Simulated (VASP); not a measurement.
# LaAl3N2 (Cmmm) in VASP: single point with PBE

Aim: the single point of LaAl3N2 with PBE.

Program: VASP 6.6.1. These are calculated values, not measurements. Logs are shortened: lines on timing, memory, paths and dates and some standing lists are left out, and cuts for length are marked.

**1. The cell of the first run**

It takes space group Cmmm (No. 65, orthorhombic). The conventional cell has a = 5.476 Å, b = 11.927 Å, c = 2.835 Å, α = 90.00°, β = 90.00°, γ = 90.00°. Within 3.8 Å of La (site symmetry mmm) lie 2 La at 2.84 Å and 10 Al at 3.08 to 3.77 Å and 8 N at 3.57 Å. Al (site symmetry m2m) has 4 N at 2.01 Å within 2.7 Å. Al (site symmetry mmm) has 6 Al at 2.84 to 2.95 Å and 4 La at 3.08 Å and 4 N at 3.28 Å within 3.7 Å. Within 2.9 Å of N (site symmetry 2/m) lie 4 Al at 2.01 Å and 4 N at 2.74 to 2.84 Å.

The cell was generated, and may not be a known phase.

**2. Single point, PBE**

File INCAR:

```
SYSTEM = LaAl3N2
ALGO = Normal
EDIFF = 1E-6
ENCUT = 600
GGA = PE
GGA_COMPAT = .False.
ISIF = 2
ISMEAR = 0
LASPH = .True.
LCHARG = .True.
LELF = .True.
LMAXMIX = 6
LREAL = .False.
LVHAR = .True.
LWAVE = .False.
NBANDS = 24
NELM = 200
PREC = Accurate
SIGMA = 0.2
```

File KPOINTS:

```
k-points
0
Gamma
  4 4 4
  0 0 0
```

File POSCAR:

```
LaAl3N2
1.0
    2.7380428787     -5.9634892347      0.0000000000
    2.7380428787      5.9634892347      0.0000000000
    0.0000000000      0.0000000000      2.8352203712
La Al N
1 3 2
Direct
    0.5000000000      0.5000000000      0.0000000000
    0.2170968475      0.7829031525      0.0000000000
    0.7829031525      0.2170968475      0.0000000000
    0.0000000000      0.0000000000      0.5000000000
    0.0000000000      0.5000000000      0.5000000000
    0.5000000000      0.0000000000      0.5000000000
```

Potentials or basis: VASP PAW PBE potentials, release 64 (La, Al, N).

Command:

```console
> cat potpaw_PBE.64/La/POTCAR potpaw_PBE.64/Al/POTCAR potpaw_PBE.64/N/POTCAR > POTCAR
> mpirun -np 1 vasp_std > vasp.out
```

OUTCAR:

```text
SYSTEM = LaAl3N2
   EDIFF = 1E-6
   ENCUT = 600
   GGA = PE
   ISIF = 2
   ISMEAR = 0
   LASPH = .True.
   LREAL = .False.
   NELM = 200
   PREC = Accurate

 ion  position               nearest neighbor table
   1  0.500  0.500  0.000-   4 3.08   4 3.08   4 3.08   4 3.08   2 3.37   3 3.37
   2  0.217  0.783  0.000-   5 2.01   6 2.01   5 2.01   6 2.01   3 2.85   3 2.85   4 2.95   4 2.95
                             1 3.37
   3  0.783  0.217  0.000-   5 2.01   6 2.01   5 2.01   6 2.01   2 2.85   2 2.85   4 2.95   4 2.95
                             1 3.37
   4  0.000  0.000  0.500-   2 2.95   3 2.95   2 2.95   3 2.95   1 3.08   1 3.08   1 3.08   1 3.08

   5  0.000  0.500  0.500-   2 2.01   3 2.01   2 2.01   3 2.01
   6  0.500  0.000  0.500-   2 2.01   3 2.01   2 2.01   3 2.01

  LATTYP: Found a base centered orthorhombic cell.
 ALAT       =     5.4760857574
 B/A-ratio  =     2.1780116305
 C/A-ratio  =     0.5177457945

  Lattice vectors:

 A1 = (   2.7380428787,  -5.9634892347,   0.0000000000)
 A2 = (   2.7380428787,   5.9634892347,   0.0000000000)
 A3 = (   0.0000000000,   0.0000000000,   2.8352203712)

Analysis of symmetry for initial positions (statically):
=====================================================================
 Subroutine PRICEL returns:
 Original cell was already a primitive cell.

 Routine SETGRP: Setting up the symmetry group for a
 base centered orthorhombic supercell.

 Subroutine GETGRP returns: Found  8 space group operations
 (whereof  8 operations were pure point group operations)
 out of a pool of  8 trial point group operations.

The static configuration has the point symmetry D_2h.

Analysis of symmetry for dynamics (positions and initial velocities):
=====================================================================
 Subroutine PRICEL returns:
 Original cell was already a primitive cell.

 Routine SETGRP: Setting up the symmetry group for a
 base centered orthorhombic supercell.

 Subroutine GETGRP returns: Found  8 space group operations
 (whereof  8 operations were pure point group operations)
 out of a pool of  8 trial point group operations.

The dynamic configuration has the point symmetry D_2h.

 Subroutine INISYM returns: Found  8 space group operations
 (whereof  8 operations are pure point group operations),
 and found     1 'primitive' translations

----------------------------------------------------------------------------------------

                                     Primitive cell

  volume of cell :      92.5886

  direct lattice vectors                    reciprocal lattice vectors
     2.738042879 -5.963489235  0.000000000     0.182612188 -0.083843532  0.000000000
     2.738042879  5.963489235  0.000000000     0.182612188  0.083843532  0.000000000
     0.000000000  0.000000000  2.835220371     0.000000000  0.000000000  0.352706269

  length of vectors
     6.562018185  6.562018185  2.835220371     0.200940163  0.200940163  0.352706269

  position of ions in fractional coordinates (direct lattice)
     0.500000000  0.500000000  0.000000000
     0.217096848  0.782903152  0.000000000
     0.782903152  0.217096848  0.000000000
     0.000000000  0.000000000  0.500000000
     1.000000000  0.500000000  0.500000000
     0.500000000  1.000000000  0.500000000

  ion indices of the primitive-cell ions
   primitive index   ion index
                 1           1
                 2           2
                 3           3
                 4           4
                 5           5
                 6           6

----------------------------------------------------------------------------------------

 KPOINTS: k-points

Automatic generation of k-mesh.
 Grid dimensions read from file:
 generate k-points for:    4    4    4

 Generating k-lattice:

  Cartesian coordinates                     Fractional coordinates (reciprocal lattice)
     0.045653047 -0.020960883  0.000000000     0.250000000 -0.000000000  0.000000000
     0.045653047  0.020960883  0.000000000    -0.000000000  0.250000000  0.000000000
     0.000000000  0.000000000  0.088176567     0.000000000  0.000000000  0.250000000

  Length of vectors
     0.050235041  0.050235041  0.088176567

  Shift w.r.t. Gamma in fractional coordinates (k-lattice)
     0.000000000  0.000000000  0.000000000

 Subroutine IBZKPT returns following result:
 ===========================================

 Found     21 irreducible k-points:

 Following reciprocal coordinates:
            Coordinates               Weight
  0.000000  0.000000  0.000000      1.000000
  0.250000 -0.000000  0.000000      4.000000
  0.500000 -0.000000  0.000000      2.000000
  0.250000  0.250000  0.000000      2.000000
  0.500000  0.250000  0.000000      4.000000
 -0.250000  0.250000  0.000000      2.000000
[... 13 lines left out ...]
 -0.250000  0.250000  0.500000      2.000000
  0.500000  0.500000  0.500000      1.000000
   k-points           NKPTS =     21   k-points in BZ     NKDIM =     21   number of bands    NBANDS=     24
   number of dos      NEDOS =    301   number of ions     NIONS =      6
   total plane-waves  NPLWV =  69984
   dimension x,y,z NGX =    54 NGY =   54 NGZ =   24
   dimension x,y,z NGXF=   108 NGYF=  108 NGZF=   48
   ions per type =               1   3   2
   NGX,Y,Z   is equivalent  to a cutoff of  13.68, 13.68, 14.07 a.u.
   NGXF,Y,Z  is equivalent  to a cutoff of  27.36, 27.36, 28.15 a.u.
 SYSTEM =  LaAl3N2
   PREC   = accura    normal or accurate (medium, high low for compatibility)
   ISTART =      0    job   : 0-new  1-cont  2-samecut
   ICHARG =      2    charge: 1-file 2-atom 10-const
   ISPIN  =      1    spin polarized calculation?
   LNONCOLLINEAR =      F non collinear calculations
   LSORBIT =      F    spin-orbit coupling
   LASPH  =      T    aspherical Exc in radial PAW
   ENCUT  =  600.0 eV  44.10 Ry    6.64 a.u.  13.11 13.11  5.66*2*pi/ulx,y,z
   NELM   =    200;   NELMIN=  2; NELMDL= -5     # of ELM steps
   EDIFF  = 0.1E-05   stopping-criterion for ELM
   LREAL  =      F    real-space projection
   EDIFFG = 0.1E-04   stopping-criterion for IOM
   NSW    =      0    number of steps for IOM
   IBRION =     -1    ionic relax: 0-MD 1-quasi-New 2-CG
   NFREE  =      0    steps in history (QN), initial steepest desc. (CG)
   ISIF   =      2    stress and relaxation
   ISYM   =      2    0-nonsym 1-usesym 2-fastsym
   POTIM  = 0.5000    time-step for ionic-motion
   TEBEG  =    0.0;   TEEND  =   0.0 temperature during run
   PSTRESS=    0.0 pullay stress
   NELECT =      30.0000    total number of electrons
   NUPDOWN=      -1.0000    fix difference up-down
   EMIN   =  10.00;   EMAX   =-10.00  energy-range for DOS
   EFERMI =   0.00;   METHOD = LEGACY
   ISMEAR =     0;   SIGMA  =   0.20  broadening in eV -4-tet -1-fermi 0-gaus
   EFERMI_NEDOS =   21; number of points for ismear=-14 and -15
   IALGO  =     38    algorithm
   IMIX   =      4    mixing-type and parameters
     AMIX     =   0.40;   BMIX     =  1.00
     AMIX_MAG =   1.60;   BMIX_MAG =  1.00
  volume/ion in A,a.u.               =      15.43       104.14
  Fermi-wavevector in a.u.,A,eV,Ry     =   1.124422  2.124850 17.202190  1.264325
  Thomas-Fermi vector in A             =   2.261094
   LORBIT       =      0    0 simple, 1 ext, 2 COOP (PROOUT), +10 PAW based schemes
   GGA     = PE    functional components
   LHFCALC =     F    Hartree Fock is set to
   AEXX    =    0.0000 exact exchange contribution
   IVDW    =     0    specifies the selected vdW correction
   LEPSILON=     F    determine dielectric tensor
   LRPA    =     F    only Hartree local field effects (RPA)
 non-spin polarized calculation
 Gauss-broadening in eV      SIGMA  =   0.20
  energy-cutoff  :      600.00
  volume of cell :       92.59
 maximum number of plane-waves:      3111
 NGX is ok and might be reduce to    54

 number of electron      30.0000000 magnetization

 Free energy of the ion-electron system (eV)
  ---------------------------------------------------
  ext. energy  EPLUGINS =         0.00000000
  ---------------------------------------------------
  free energy    TOTEN  =       -34.24028033 eV

  energy without entropy =      -34.16765208  energy(sigma->0) =      -34.20396621

 E-fermi :   8.1857     XC(G=0): -10.4605

 val. band max:        8.1527698053   @ k =   0.5000  -0.0000   0.5000
 cond. band min:       8.2177880020   @ k =   0.5000  -0.0000   0.2500
 fundamental gap:      0.0650181967
 Fermi energy:         8.1857385759

 k-point     1 :       0.0000    0.0000    0.0000
  band No.  band energies     occupation
      1     -24.7082      2.00000
      2      -8.6103      2.00000
      3      -8.4655      2.00000
      4      -7.8751      2.00000
      5      -6.0508      2.00000
      6      -5.4563      2.00000
[... 16 lines left out ...]
     23      11.0551      0.00000
     24      11.1142      0.00000

 k-point     2 :       0.2500   -0.0000    0.0000
  band No.  band energies     occupation
      1     -24.7075      2.00000
      2      -8.6571      2.00000
      3      -8.5192      2.00000
      4      -7.6156      2.00000
      5      -6.3880      2.00000
      6      -5.4561      2.00000
[... 16 lines left out ...]
     23      11.0591      0.00000
     24      11.1112      0.00000

 k-point     3 :       0.5000   -0.0000    0.0000
  band No.  band energies     occupation
      1     -24.7069      2.00000
      2      -8.6948      2.00000
      3      -8.5577      2.00000
      4      -7.1240      2.00000
      5      -6.9638      2.00000
      6      -5.4559      2.00000
[... 16 lines left out ...]
     23      11.1082      0.00000
     24      11.5823      0.00000
[... 433 lines left out ...]
 k-point    20 :      -0.2500    0.2500    0.5000
  band No.  band energies     occupation
      1     -23.6944      2.00000
      2     -10.6421      2.00000
      3      -7.7463      2.00000
      4      -7.5174      2.00000
      5      -6.2510      2.00000
      6      -4.8491      2.00000
[... 16 lines left out ...]
     23      10.9055      0.00000
     24      10.9627      0.00000

 k-point    21 :       0.5000    0.5000    0.5000
  band No.  band energies     occupation
      1     -23.6944      2.00000
      2     -10.6398      2.00000
      3      -7.7527      2.00000
      4      -7.5183      2.00000
      5      -6.2609      2.00000
      6      -4.8505      2.00000
[... 16 lines left out ...]
     23      10.7906      0.00000
     24      10.9773      0.00000

------------------------ aborting loop because EDIFF is reached ----------------------------------------

  FORCE on cell =-STRESS in cart. coord.  units (eV):
  Direction    XX          YY          ZZ          XY          YZ          ZX
  --------------------------------------------------------------------------------------
  -------------------------------------------------------------------------------------
  Total       -0.1451334     -0.1750593     -0.4992614      0.0000000      0.0000000      0.0000000
  in kB       -2.5114271     -3.0292712     -8.6393507      0.0000000      0.0000000      0.0000000
  external PRESSURE =      -4.7266830 kB  Pullay stress =       0.0000000 kB

 VOLUME and BASIS-vectors are now :
 -----------------------------------------------------------------------------
  energy-cutoff  :      600.00
  volume of cell :       92.59
      direct lattice vectors                 reciprocal lattice vectors
     2.738042879 -5.963489235  0.000000000     0.182612188 -0.083843532  0.000000000
     2.738042879  5.963489235  0.000000000     0.182612188  0.083843532  0.000000000
     0.000000000  0.000000000  2.835220371     0.000000000  0.000000000  0.352706269

 POSITION                                       TOTAL-FORCE (eV/Angst)
 -----------------------------------------------------------------------------------
      2.73804      0.00000      0.00000         0.000000      0.000000     -0.000000
      2.73804      3.37418      0.00000         0.000000      0.004697      0.000000
      2.73804     -3.37418      0.00000         0.000000     -0.004697     -0.000000
      0.00000      0.00000      1.41761         0.000000      0.000000     -0.000000
      1.36902      2.98174      1.41761         0.000000      0.000000     -0.000000
      1.36902     -2.98174      1.41761         0.000000      0.000000     -0.000000
 -----------------------------------------------------------------------------------
    total drift:                                0.000000     -0.000000      0.000000

  FREE ENERGIE OF THE ION-ELECTRON SYSTEM (eV)
  ---------------------------------------------------
  free  energy   TOTEN  =       -34.2402803290 eV

  energy  without entropy=      -34.1676520817  energy(sigma->0) =      -34.20396621
```

Wall time 1.9 min (1 thread of Intel Xeon 8481C, shared host); peak memory 0.28 GiB.

What came out:

```
Free energy            : -34.2403 eV
Pressure               : -0.5 GPa
Largest force          : 0.005 eV/Å
Band gap on the k mesh : zero (bands 15 and 16 overlap by 1.18 eV)
```

Forces in eV/Å, atoms in the order of the input:
```
La   0.000  0.000  0.000
Al   0.000  0.005  0.000
Al   0.000 -0.005  0.000
Al   0.000  0.000  0.000
N    0.000  0.000  0.000
N    0.000  0.000  0.000
```

Levels at points of the mesh, in eV from the Fermi level:
```csv
k point,band 11,band 12,band 13,band 14,band 15,band 16,band 17,band 18,band 19,band 20
"(0.00, 0.00, 0.00)",-2.09,-1.43,-1.27,-0.45,0.26,0.43,0.44,1.47,1.81,1.98
"(0.50, 0.00, 0.00)",-3.11,-2.11,-1.79,-1.78,-0.76,-0.19,1.79,1.83,2.21,2.21
"(0.50, 0.50, 0.00)",-2.71,-2.10,-1.43,-1.37,-0.33,0.98,1.74,1.98,2.23,2.30
"(0.00, 0.00, 0.50)",-2.89,-2.85,-2.14,-1.26,-0.38,-0.22,0.72,1.86,1.90,2.09
"(0.50, 0.00, 0.50)",-3.50,-2.32,-2.18,-2.16,-0.03,0.40,1.12,1.83,1.88,2.13
"(0.50, 0.50, 0.50)",-3.44,-2.13,-1.93,-0.87,-0.65,-0.61,0.55,1.45,1.98,2.08
```

Caveat: the k points lie up to 0.55 Å⁻¹ apart, too coarse for converged energies and pressures of a metal; spin-orbit coupling is left out, which moves the levels of the heavy elements.

The gap in the log of VASP goes by the Fermi energy; the results here count the filled bands.